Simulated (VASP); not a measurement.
# InP (F-43m) in VASP: single point with PBE

Aim: the single point of InP with PBE.

Everything below comes from runs of VASP 6.6.1. Logs are shortened: lines on timing, memory, paths and dates and some standing lists are left out, and cuts for length are marked.

**1. The cell of the first run**

It takes space group F-43m (No. 216, cubic). Conventional cell: a = 5.907 Å, b = 5.907 Å, c = 5.907 Å, α = 90.00°, β = 90.00°, γ = 90.00°. In (site symmetry -43m) has 4 P at 2.56 Å within 3.4 Å. P (site symmetry -43m) has 4 In at 2.56 Å within 3.4 Å.

**2. Single point, PBE**

INCAR reads:

```
PREC     = Accurate       # precision mode
ENCUT    = 500            # plane-wave cutoff, eV
EDIFF    = 1E-6           # SCF threshold, eV
ISMEAR   = 0              # smearing method
SIGMA    = 0.01           # smearing width, eV
LREAL    = Auto         
LASPH    = T              # aspherical terms in the spheres
NELM     = 120            # most SCF steps
ALGO     = Normal         # electronic algorithm
ISIF     = 2              # what is computed and relaxed
LWAVE    = F              # write WAVECAR
LCHARG   = F              # write CHGCAR
GGA      = PE             # functional
NBANDS   = 166            # bands
GGA_COMPAT= F
```

KPOINTS reads:

```
Automatic mesh
0
Gamma
  1 1 1
```

POSCAR reads:

```
InP
1.0
   -5.9074922161      5.9074922161     -5.9074922161
    5.9074922161      5.9074922161      5.9074922161
    5.9074922161     -5.9074922161     -5.9074922161
In P
16 16
Direct
    0.0000000000      0.0000000000      0.0000000000
    0.0000000000      0.2500000000      0.7500000000
    0.0000000000      0.5000000000      0.5000000000
    0.0000000000      0.7500000000      0.2500000000
    0.2500000000      0.0000000000      0.7500000000
    0.2500000000      0.2500000000      0.5000000000
    0.2500000000      0.5000000000      0.2500000000
    0.2500000000      0.7500000000      0.0000000000
    0.5000000000      0.0000000000      0.5000000000
    0.5000000000      0.2500000000      0.2500000000
    0.5000000000      0.5000000000      0.0000000000
    0.5000000000      0.7500000000      0.7500000000
    0.7500000000      0.0000000000      0.2500000000
    0.7500000000      0.2500000000      0.0000000000
    0.7500000000      0.5000000000      0.7500000000
    0.7500000000      0.7500000000      0.5000000000
    0.0000000000      0.0000000000      0.7500000000
    0.0000000000      0.2500000000      0.5000000000
    0.0000000000      0.5000000000      0.2500000000
    0.0000000000      0.7500000000      0.0000000000
    0.2500000000      0.0000000000      0.5000000000
    0.2500000000      0.2500000000      0.2500000000
    0.2500000000      0.5000000000      0.0000000000
    0.2500000000      0.7500000000      0.7500000000
    0.5000000000      0.0000000000      0.2500000000
    0.5000000000      0.2500000000      0.0000000000
    0.5000000000      0.5000000000      0.7500000000
    0.5000000000      0.7500000000      0.5000000000
    0.7500000000      0.0000000000      0.0000000000
    0.7500000000      0.2500000000      0.7500000000
    0.7500000000      0.5000000000      0.5000000000
    0.7500000000      0.7500000000      0.2500000000
```

Potentials or basis: VASP PAW PBE potentials, release 64 (In_d, P).

The run is started by

```console
cat potpaw_PBE.64/In_d/POTCAR potpaw_PBE.64/P/POTCAR > POTCAR
mpirun -np 1 vasp_gam > vasp.out
```

OUTCAR:

```text
PREC = Accurate
   ENCUT = 500
   EDIFF = 1E-6
   ISMEAR = 0
   LREAL = Auto
   LASPH = T
   NELM = 120
   ISIF = 2
   GGA = PE

 ion  position               nearest neighbor table
   1  0.000  0.000  0.000-  17 2.56  20 2.56  22 2.56  29 2.56
   2  0.000  0.250  0.750-  17 2.56  18 2.56  23 2.56  30 2.56
   3  0.000  0.500  0.500-  18 2.56  19 2.56  24 2.56  31 2.56
   4  0.000  0.750  0.250-  19 2.56  20 2.56  21 2.56  32 2.56
   5  0.250  0.000  0.750-  17 2.56  21 2.56  24 2.56  26 2.56
   6  0.250  0.250  0.500-  18 2.56  21 2.56  22 2.56  27 2.56
[... 24 lines left out ...]
  31  0.750  0.500  0.500-   3 2.56  10 2.56  15 2.56  16 2.56
  32  0.750  0.750  0.250-   4 2.56  11 2.56  13 2.56  16 2.56

  LATTYP: Found a body centered cubic cell.
 ALAT       =    11.8149844322

  Lattice vectors:

 A1 = (  -5.9074922161,   5.9074922161,  -5.9074922161)
 A2 = (   5.9074922161,   5.9074922161,   5.9074922161)
 A3 = (   5.9074922161,  -5.9074922161,  -5.9074922161)

Analysis of symmetry for initial positions (statically):
=====================================================================
 Subroutine PRICEL returns following result:

  LATTYP: Found a face centered cubic cell.
 ALAT       =     5.9074922161

  Lattice vectors:

 A1 = (   2.9537461080,   0.0000000000,   2.9537461080)
 A2 = (   0.0000000000,  -2.9537461080,   2.9537461080)
 A3 = (   2.9537461080,  -2.9537461080,   0.0000000000)

  16 primitive cells build up your supercell.

 Routine SETGRP: Setting up the symmetry group for a
 body centered cubic supercell.

 Subroutine GETGRP returns: Found 24 space group operations
 (whereof 24 operations were pure point group operations)
 out of a pool of 48 trial point group operations.

The static configuration has the point symmetry T_d .

Analysis of symmetry for dynamics (positions and initial velocities):
=====================================================================
 Subroutine PRICEL returns following result:

  LATTYP: Found a face centered cubic cell.
 ALAT       =     5.9074922161

  Lattice vectors:

 A1 = (   2.9537461080,   0.0000000000,   2.9537461080)
 A2 = (   0.0000000000,  -2.9537461080,   2.9537461080)
 A3 = (   2.9537461080,  -2.9537461080,   0.0000000000)

  16 primitive cells build up your supercell.

 Routine SETGRP: Setting up the symmetry group for a
 body centered cubic supercell.

 Subroutine GETGRP returns: Found 24 space group operations
 (whereof 24 operations were pure point group operations)
 out of a pool of 48 trial point group operations.

The dynamic configuration has the point symmetry T_d .

 Subroutine INISYM returns: Found 24 space group operations
 (whereof 24 operations are pure point group operations),
 and found    16 'primitive' translations

----------------------------------------------------------------------------------------

                                     Primitive cell

  volume of cell :      51.5406

  direct lattice vectors                    reciprocal lattice vectors
     2.953746108  0.000000000  2.953746108     0.169276567  0.169276567  0.169276567
     0.000000000 -2.953746108  2.953746108    -0.169276567 -0.169276567  0.169276567
     2.953746108 -2.953746108  0.000000000     0.169276567 -0.169276567 -0.169276567

  length of vectors
     4.177227806  4.177227806  4.177227806     0.293195614  0.293195614  0.293195614

  position of ions in fractional coordinates (direct lattice)
     0.000000000  0.000000000  0.000000000
     0.250000000  0.250000000  0.250000000

  ion indices of the primitive-cell ions
   primitive index   ion index
                 1           1
                 2          17

----------------------------------------------------------------------------------------

 KPOINTS: Automatic mesh

Automatic generation of k-mesh.
 Grid dimensions read from file:
 generate k-points for:    1    1    1

 Generating k-lattice:

  Cartesian coordinates                     Fractional coordinates (reciprocal lattice)
     0.000000000  0.084638283 -0.084638283     1.000000000  0.000000000  0.000000000
     0.084638283  0.084638283  0.000000000     0.000000000  1.000000000  0.000000000
     0.084638283  0.000000000 -0.084638283     0.000000000  0.000000000  1.000000000

  Length of vectors
     0.119696608  0.119696608  0.119696608

  Shift w.r.t. Gamma in fractional coordinates (k-lattice)
     0.000000000  0.000000000  0.000000000

 Subroutine IBZKPT returns following result:
 ===========================================

 Found      1 irreducible k-points:

 Following reciprocal coordinates:
            Coordinates               Weight
  0.000000  0.000000  0.000000      1.000000
   k-points           NKPTS =      1   k-points in BZ     NKDIM =      1   number of bands    NBANDS=    166
   number of dos      NEDOS =    301   number of ions     NIONS =     32
   total plane-waves  NPLWV = 512000
   dimension x,y,z NGX =    80 NGY =   80 NGZ =   80
   dimension x,y,z NGXF=   160 NGYF=  160 NGZF=  160
   ions per type =              16  16
   NGX,Y,Z   is equivalent  to a cutoff of  13.00, 13.00, 13.00 a.u.
   NGXF,Y,Z  is equivalent  to a cutoff of  26.00, 26.00, 26.00 a.u.
 SYSTEM =  unknown system
   PREC   = accura    normal or accurate (medium, high low for compatibility)
   ISTART =      0    job   : 0-new  1-cont  2-samecut
   ICHARG =      2    charge: 1-file 2-atom 10-const
   ISPIN  =      1    spin polarized calculation?
   LNONCOLLINEAR =      F non collinear calculations
   LSORBIT =      F    spin-orbit coupling
   LASPH  =      T    aspherical Exc in radial PAW
   ENCUT  =  500.0 eV  36.75 Ry    6.06 a.u.  18.66 18.66 18.66*2*pi/ulx,y,z
   NELM   =    120;   NELMIN=  2; NELMDL= -5     # of ELM steps
   EDIFF  = 0.1E-05   stopping-criterion for ELM
   LREAL  =      T    real-space projection
   EDIFFG = 0.1E-04   stopping-criterion for IOM
   NSW    =      0    number of steps for IOM
   IBRION =     -1    ionic relax: 0-MD 1-quasi-New 2-CG
   NFREE  =      0    steps in history (QN), initial steepest desc. (CG)
   ISIF   =      2    stress and relaxation
   ISYM   =      2    0-nonsym 1-usesym 2-fastsym
   POTIM  = 0.5000    time-step for ionic-motion
   TEBEG  =    0.0;   TEEND  =   0.0 temperature during run
   PSTRESS=    0.0 pullay stress
   NELECT =     288.0000    total number of electrons
   NUPDOWN=      -1.0000    fix difference up-down
   EMIN   =  10.00;   EMAX   =-10.00  energy-range for DOS
   EFERMI =   0.00;   METHOD = LEGACY
   ISMEAR =     0;   SIGMA  =   0.01  broadening in eV -4-tet -1-fermi 0-gaus
   EFERMI_NEDOS =   21; number of points for ismear=-14 and -15
   IALGO  =     38    algorithm
   IMIX   =      4    mixing-type and parameters
     AMIX     =   0.40;   BMIX     =  1.00
     AMIX_MAG =   1.60;   BMIX_MAG =  1.00
  volume/ion in A,a.u.               =      25.77       173.91
  Fermi-wavevector in a.u.,A,eV,Ry     =   1.152876  2.178619 18.083809  1.329123
  Thomas-Fermi vector in A             =   2.289524
   LORBIT       =      0    0 simple, 1 ext, 2 COOP (PROOUT), +10 PAW based schemes
   GGA     = PE    functional components
   LHFCALC =     F    Hartree Fock is set to
   AEXX    =    0.0000 exact exchange contribution
   IVDW    =     0    specifies the selected vdW correction
   LEPSILON=     F    determine dielectric tensor
   LRPA    =     F    only Hartree local field effects (RPA)
 non-spin polarized calculation
 Gauss-broadening in eV      SIGMA  =   0.01
  energy-cutoff  :      500.00
  volume of cell :      824.65
 maximum number of plane-waves:     10501
 NGX is ok and might be reduce to    80

 number of electron     287.9999888 magnetization

 Free energy of the ion-electron system (eV)
  ---------------------------------------------------
  ext. energy  EPLUGINS =         0.00000000
  ---------------------------------------------------
  free energy    TOTEN  =      -131.42760173 eV

  energy without entropy =     -131.42760173  energy(sigma->0) =     -131.42760173

 E-fermi :   5.0494     XC(G=0):  -9.1517

 val. band max:        5.0010624976   @ k =   0.0000   0.0000   0.0000
 cond. band min:       5.5603946667   @ k =   0.0000   0.0000   0.0000
 fundamental gap:      0.5593321691
 Fermi energy:         5.0493602639

 k-point     1 :       0.0000    0.0000    0.0000
  band No.  band energies     occupation
      1      -9.3849      2.00000
      2      -9.3849      2.00000
      3      -9.3849      2.00000
      4      -9.3183      2.00000
      5      -9.3183      2.00000
      6      -9.3183      2.00000
[... 148 lines left out ...]
    155       7.9166      0.00000
    156       7.9166      0.00000
 [bands above 156 left out]

------------------------ aborting loop because EDIFF is reached ----------------------------------------

  FORCE on cell =-STRESS in cart. coord.  units (eV):
  Direction    XX          YY          ZZ          XY          YZ          ZX
  --------------------------------------------------------------------------------------
  -------------------------------------------------------------------------------------
  Total        8.9582595      8.9582595      8.9582595     -0.0000000     -0.0000000      0.0000000
  in kB       17.4046285     17.4046285     17.4046285     -0.0000000     -0.0000000      0.0000000
  external PRESSURE =      17.4046285 kB  Pullay stress =       0.0000000 kB

 VOLUME and BASIS-vectors are now :
 -----------------------------------------------------------------------------
  energy-cutoff  :      500.00
  volume of cell :      824.65
      direct lattice vectors                 reciprocal lattice vectors
    -5.907492216  5.907492216 -5.907492216     0.000000000  0.084638283 -0.084638283
     5.907492216  5.907492216  5.907492216     0.084638283  0.084638283  0.000000000
     5.907492216 -5.907492216 -5.907492216     0.084638283  0.000000000 -0.084638283

 POSITION                                       TOTAL-FORCE (eV/Angst)
 -----------------------------------------------------------------------------------
      0.00000      0.00000      0.00000         0.000000      0.000000      0.000000
      5.90749     -2.95375     -2.95375         0.000000      0.000000      0.000000
      5.90749      0.00000      0.00000         0.000000      0.000000      0.000000
      5.90749      2.95375      2.95375         0.000000      0.000000     -0.000000
      2.95375     -2.95375     -5.90749         0.000000      0.000000     -0.000000
      2.95375      0.00000     -2.95375         0.000000      0.000000     -0.000000
[... 24 lines left out ...]
      1.47687      4.43062     -4.43062        -0.000000     -0.000000     -0.000000
      1.47687      7.38437     -1.47687        -0.000000     -0.000000     -0.000000
 -----------------------------------------------------------------------------------
    total drift:                                0.000029      0.000029     -0.000029

  FREE ENERGIE OF THE ION-ELECTRON SYSTEM (eV)
  ---------------------------------------------------
  free  energy   TOTEN  =      -131.4276017278 eV

  energy  without entropy=     -131.4276017278  energy(sigma->0) =     -131.42760173
```

Run time: 4.7 min. Hardware: 1 thread of Intel Xeon 8481C, shared host; peak memory 0.92 GiB.

What came out:

| Property | Result |
| --- | --- |
| Free energy | -131.4276 eV |
| Pressure | 1.7 GPa |

Caveat: the k points lie up to 0.75 Å⁻¹ apart; spin-orbit coupling is left out, which moves the levels of the heavy elements.
